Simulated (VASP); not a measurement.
# NaBPd3 (Pm-3m) in VASP: single point with PBEsol

Aim: the single point of NaBPd3 with PBEsol.

Everything below comes from runs of VASP 6.6.1. Logs are shortened: lines on timing, memory, paths and dates and some standing lists are left out, and cuts for length are marked.

## Step 1: The cell of the first run

Symmetry: Pm-3m, No. 221, cubic system. Conventional cell: a = 4.107 Å, b = 4.107 Å, c = 4.107 Å, α = 90.00°, β = 90.00°, γ = 90.00°. Within 3.8 Å of Na (site symmetry m-3m) lie 12 Pd at 2.90 Å and 8 B at 3.56 Å. Within 2.7 Å of B (site symmetry m-3m) lie 6 Pd at 2.05 Å. Pd (site symmetry 4/mmm) has 2 B at 2.05 Å within 2.7 Å.

## Step 2: Single point, PBEsol

File INCAR:

```
PREC = Accurate
ENCUT = 500
EDIFF = 1E-6
ISMEAR = 0
SIGMA = 0.0715
LREAL = F
LASPH = T
NELM = 120
ALGO = Normal
ISIF = 2
LWAVE = F
LCHARG = T
GGA = PS
LELF = T
LVHAR = T
NBANDS = 28
GGA_COMPAT = F
```

File KPOINTS:

```
regular mesh
0
Gamma
  5 5 5
```

File POSCAR:

```
NaBPd3
1.0
    4.1074330000      0.0000000000      0.0000000000
    0.0000000000      4.1074330000      0.0000000000
    0.0000000000      0.0000000000      4.1074330000
Na B Pd
1 1 3
Direct
    0.0000000000      0.0000000000      0.0000000000
    0.5000000000      0.5000000000      0.5000000000
    0.0000000000      0.5000000000      0.5000000000
    0.5000000000      0.0000000000      0.5000000000
    0.5000000000      0.5000000000      0.0000000000
```

Potentials or basis: VASP PAW PBE potentials, release 64 (Na_pv, B, Pd).

Command:

```
> cat potpaw_PBE.64/Na_pv/POTCAR potpaw_PBE.64/B/POTCAR potpaw_PBE.64/Pd/POTCAR > POTCAR
> mpirun -np 1 vasp_std > vasp.out
```

OUTCAR:

```text
PREC = Accurate
   ENCUT = 500
   EDIFF = 1E-6
   ISMEAR = 0
   LREAL = F
   LASPH = T
   NELM = 120
   ISIF = 2
   GGA = PS

 ion  position               nearest neighbor table
   1  0.000  0.000  0.000-   3 2.90   4 2.90   5 2.90   3 2.90   4 2.90   3 2.90   5 2.90   3 2.90
                             4 2.90   5 2.90   4 2.90   5 2.90
   2  0.500  0.500  0.500-   3 2.05   4 2.05   5 2.05   5 2.05   4 2.05   3 2.05
   3  0.000  0.500  0.500-   2 2.05   2 2.05   4 2.90   5 2.90   1 2.90   5 2.90   1 2.90   4 2.90
                             1 2.90   1 2.90   4 2.90   5 2.90   5 2.90   4 2.90
   4  0.500  0.000  0.500-   2 2.05   2 2.05   3 2.90   5 2.90   1 2.90   5 2.90   1 2.90   3 2.90
                             5 2.90   5 2.90   1 2.90   3 2.90   1 2.90   3 2.90
   5  0.500  0.500  0.000-   2 2.05   2 2.05   3 2.90   4 2.90   1 2.90   3 2.90   4 2.90   1 2.90
                             4 2.90   4 2.90   1 2.90   3 2.90   3 2.90   1 2.90

  LATTYP: Found a simple cubic cell.
 ALAT       =     4.1074330000

  Lattice vectors:

 A1 = (   4.1074330000,   0.0000000000,   0.0000000000)
 A2 = (   0.0000000000,   4.1074330000,   0.0000000000)
 A3 = (   0.0000000000,   0.0000000000,   4.1074330000)

Analysis of symmetry for initial positions (statically):
=====================================================================
 Subroutine PRICEL returns:
 Original cell was already a primitive cell.

 Routine SETGRP: Setting up the symmetry group for a
 simple cubic supercell.

 Subroutine GETGRP returns: Found 48 space group operations
 (whereof 48 operations were pure point group operations)
 out of a pool of 48 trial point group operations.

The static configuration has the point symmetry O_h .

Analysis of symmetry for dynamics (positions and initial velocities):
=====================================================================
 Subroutine PRICEL returns:
 Original cell was already a primitive cell.

 Routine SETGRP: Setting up the symmetry group for a
 simple cubic supercell.

 Subroutine GETGRP returns: Found 48 space group operations
 (whereof 48 operations were pure point group operations)
 out of a pool of 48 trial point group operations.

The dynamic configuration has the point symmetry O_h .

 Subroutine INISYM returns: Found 48 space group operations
 (whereof 48 operations are pure point group operations),
 and found     1 'primitive' translations

----------------------------------------------------------------------------------------

                                     Primitive cell

  volume of cell :      69.2965

  direct lattice vectors                    reciprocal lattice vectors
     4.107433000  0.000000000  0.000000000     0.243461062  0.000000000  0.000000000
     0.000000000  4.107433000  0.000000000     0.000000000  0.243461062  0.000000000
     0.000000000  0.000000000  4.107433000     0.000000000  0.000000000  0.243461062

  length of vectors
     4.107433000  4.107433000  4.107433000     0.243461062  0.243461062  0.243461062

  position of ions in fractional coordinates (direct lattice)
     0.000000000  0.000000000  0.000000000
     0.500000000  0.500000000  0.500000000
     0.000000000  0.500000000  0.500000000
     0.500000000  0.000000000  0.500000000
     0.500000000  0.500000000  0.000000000

  ion indices of the primitive-cell ions
   primitive index   ion index
                 1           1
                 2           2
                 3           3
                 4           4
                 5           5

----------------------------------------------------------------------------------------

 KPOINTS: regular mesh

Automatic generation of k-mesh.
 Grid dimensions read from file:
 generate k-points for:    5    5    5

 Generating k-lattice:

  Cartesian coordinates                     Fractional coordinates (reciprocal lattice)
     0.048692212  0.000000000  0.000000000     0.200000000  0.000000000  0.000000000
     0.000000000  0.048692212  0.000000000     0.000000000  0.200000000  0.000000000
     0.000000000  0.000000000  0.048692212     0.000000000  0.000000000  0.200000000

  Length of vectors
     0.048692212  0.048692212  0.048692212

  Shift w.r.t. Gamma in fractional coordinates (k-lattice)
     0.000000000  0.000000000  0.000000000

 Subroutine IBZKPT returns following result:
 ===========================================

 Found     10 irreducible k-points:

 Following reciprocal coordinates:
            Coordinates               Weight
  0.000000  0.000000  0.000000      1.000000
  0.200000  0.000000  0.000000      6.000000
  0.400000  0.000000  0.000000      6.000000
  0.200000  0.200000  0.000000     12.000000
  0.400000  0.200000  0.000000     24.000000
  0.400000  0.400000  0.000000     12.000000
  0.200000  0.200000  0.200000      8.000000
  0.400000  0.200000  0.200000     24.000000
  0.400000  0.400000  0.200000     24.000000
  0.400000  0.400000  0.400000      8.000000
   k-points           NKPTS =     10   k-points in BZ     NKDIM =     10   number of bands    NBANDS=     28
   number of dos      NEDOS =    301   number of ions     NIONS =      5
   total plane-waves  NPLWV =  27000
   dimension x,y,z NGX =    30 NGY =   30 NGZ =   30
   dimension x,y,z NGXF=    60 NGYF=   60 NGZF=   60
   ions per type =               1   1   3
   NGX,Y,Z   is equivalent  to a cutoff of  12.14, 12.14, 12.14 a.u.
   NGXF,Y,Z  is equivalent  to a cutoff of  24.28, 24.28, 24.28 a.u.
 SYSTEM =  unknown system
   PREC   = accura    normal or accurate (medium, high low for compatibility)
   ISTART =      0    job   : 0-new  1-cont  2-samecut
   ICHARG =      2    charge: 1-file 2-atom 10-const
   ISPIN  =      1    spin polarized calculation?
   LNONCOLLINEAR =      F non collinear calculations
   LSORBIT =      F    spin-orbit coupling
   LASPH  =      T    aspherical Exc in radial PAW
   ENCUT  =  500.0 eV  36.75 Ry    6.06 a.u.   7.49  7.49  7.49*2*pi/ulx,y,z
   NELM   =    120;   NELMIN=  2; NELMDL= -5     # of ELM steps
   EDIFF  = 0.1E-05   stopping-criterion for ELM
   LREAL  =      F    real-space projection
[... 7 lines left out ...]
   TEBEG  =    0.0;   TEEND  =   0.0 temperature during run
   PSTRESS=    0.0 pullay stress
   NELECT =      40.0000    total number of electrons
   NUPDOWN=      -1.0000    fix difference up-down
   EMIN   =  10.00;   EMAX   =-10.00  energy-range for DOS
   EFERMI =   0.00;   METHOD = LEGACY
   ISMEAR =     0;   SIGMA  =   0.07  broadening in eV -4-tet -1-fermi 0-gaus
   EFERMI_NEDOS =   21; number of points for ismear=-14 and -15
   IALGO  =     38    algorithm
   IMIX   =      4    mixing-type and parameters
     AMIX     =   0.40;   BMIX     =  1.00
     AMIX_MAG =   1.60;   BMIX_MAG =  1.00
  volume/ion in A,a.u.               =      13.86        93.53
  Fermi-wavevector in a.u.,A,eV,Ry     =   1.363089  2.575865 25.279798  1.858013
  Thomas-Fermi vector in A             =   2.489523
   LORBIT       =      0    0 simple, 1 ext, 2 COOP (PROOUT), +10 PAW based schemes
   GGA     = PS    functional components
   LHFCALC =     F    Hartree Fock is set to
   AEXX    =    0.0000 exact exchange contribution
   IVDW    =     0    specifies the selected vdW correction
   LEPSILON=     F    determine dielectric tensor
   LRPA    =     F    only Hartree local field effects (RPA)
 non-spin polarized calculation
 Gauss-broadening in eV      SIGMA  =   0.07
  energy-cutoff  :      500.00
  volume of cell :       69.30
 maximum number of plane-waves:      1791
 NGX is ok and might be reduce to    30

 number of electron      40.0000034 magnetization

 Free energy of the ion-electron system (eV)
  ---------------------------------------------------
  ext. energy  EPLUGINS =         0.00000000
  ---------------------------------------------------
  free energy    TOTEN  =       -27.57596289 eV

  energy without entropy =      -27.57390641  energy(sigma->0) =      -27.57493465

 E-fermi :   7.2804     XC(G=0): -12.0201

 val. band max:        7.2462902840   @ k =   0.4000   0.4000   0.4000
 cond. band min:       7.7700619603   @ k =   0.2000   0.0000   0.0000
 fundamental gap:      0.5237716763
 Fermi energy:         7.2803912279

 k-point     1 :       0.0000    0.0000    0.0000
  band No.  band energies     occupation
      1     -15.2097      2.00000
      2     -15.2097      2.00000
      3     -15.2097      2.00000
      4      -3.3295      2.00000
      5       2.0655      2.00000
      6       2.5433      2.00000
[... 20 lines left out ...]
     27      14.4080      0.00000
     28      14.7935      0.00000

 k-point     2 :       0.2000    0.0000    0.0000
  band No.  band energies     occupation
      1     -15.2150      2.00000
      2     -15.2102      2.00000
      3     -15.2102      2.00000
      4      -3.0406      2.00000
      5       2.3715      2.00000
      6       2.6060      2.00000
[... 20 lines left out ...]
     27      14.6625      0.00000
     28      16.4663      0.00000

 k-point     3 :       0.4000    0.0000    0.0000
  band No.  band energies     occupation
      1     -15.2235      2.00000
      2     -15.2110      2.00000
      3     -15.2110      2.00000
      4      -2.4153      2.00000
      5       1.8617      2.00000
      6       2.7177      2.00000
[... 20 lines left out ...]
     27      15.2094      0.00000
     28      15.6191      0.00000

 k-point     4 :       0.2000    0.2000    0.0000
  band No.  band energies     occupation
      1     -15.2160      2.00000
      2     -15.2138      2.00000
      3     -15.2107      2.00000
      4      -2.7525      2.00000
      5       2.4911      2.00000
      6       2.4960      2.00000
[... 144 lines left out ...]
     27      15.7984      0.00000
     28      17.1656      0.00000

 k-point     9 :       0.4000    0.4000    0.2000
  band No.  band energies     occupation
      1     -15.2203      2.00000
      2     -15.2193      2.00000
      3     -15.2142      2.00000
      4      -1.1290      2.00000
      5       0.8883      2.00000
      6       1.0596      2.00000
[... 20 lines left out ...]
     27      17.2822      0.00000
     28      17.7596      0.00000

 k-point    10 :       0.4000    0.4000    0.4000
  band No.  band energies     occupation
      1     -15.2188      2.00000
      2     -15.2176      2.00000
      3     -15.2176      2.00000
      4      -0.4544      2.00000
      5       0.5810      2.00000
      6       0.5810      2.00000
[... 20 lines left out ...]
     27      18.4573      0.00000
     28      18.6930      0.00000

------------------------ aborting loop because EDIFF is reached ----------------------------------------

  FORCE on cell =-STRESS in cart. coord.  units (eV):
  Direction    XX          YY          ZZ          XY          YZ          ZX
  --------------------------------------------------------------------------------------
  -------------------------------------------------------------------------------------
  Total        2.4298364      2.4298364      2.4298364      0.0000000      0.0000000     -0.0000000
  in kB       56.1792788     56.1792788     56.1792788      0.0000000      0.0000000     -0.0000000
  external PRESSURE =      56.1792788 kB  Pullay stress =       0.0000000 kB

 VOLUME and BASIS-vectors are now :
 -----------------------------------------------------------------------------
  energy-cutoff  :      500.00
  volume of cell :       69.30
      direct lattice vectors                 reciprocal lattice vectors
     4.107433000  0.000000000  0.000000000     0.243461062  0.000000000  0.000000000
     0.000000000  4.107433000  0.000000000     0.000000000  0.243461062  0.000000000
     0.000000000  0.000000000  4.107433000     0.000000000  0.000000000  0.243461062

 POSITION                                       TOTAL-FORCE (eV/Angst)
 -----------------------------------------------------------------------------------
      0.00000      0.00000      0.00000         0.000000      0.000000      0.000000
      2.05372      2.05372      2.05372         0.000000      0.000000      0.000000
      0.00000      2.05372      2.05372         0.000000      0.000000      0.000000
      2.05372      0.00000      2.05372         0.000000      0.000000      0.000000
      2.05372      2.05372      0.00000         0.000000      0.000000      0.000000
 -----------------------------------------------------------------------------------
    total drift:                                0.000000      0.000000     -0.000000

  FREE ENERGIE OF THE ION-ELECTRON SYSTEM (eV)
  ---------------------------------------------------
  free  energy   TOTEN  =       -27.5759628859 eV

  energy  without entropy=      -27.5739064135  energy(sigma->0) =      -27.57493465
```

It took 15 s on 1 thread of Intel Xeon (Emerald Rapids), shared host; peak memory 0.17 GiB.

Results:

```yaml
Free_energy: -27.5760 eV
Pressure: 5.6 GPa
Band_gap_on_the_k_mesh: zero (bands 20 and 21 overlap by 0.82 eV)
```

Levels at points of the mesh, in eV from the Fermi level:
```
           k point  band 18  band 19  band 20  band 21  band 22  band 23
(0.00, 0.00, 0.00)    -1.05    -0.85    -0.85    -0.85    -0.69     6.66
```

Caveat: the cell stands under pressure; the PAW data sets were made with another functional, which shifts forces and pressure a little.

The gap in the log of VASP goes by the Fermi energy; the results here count the filled bands.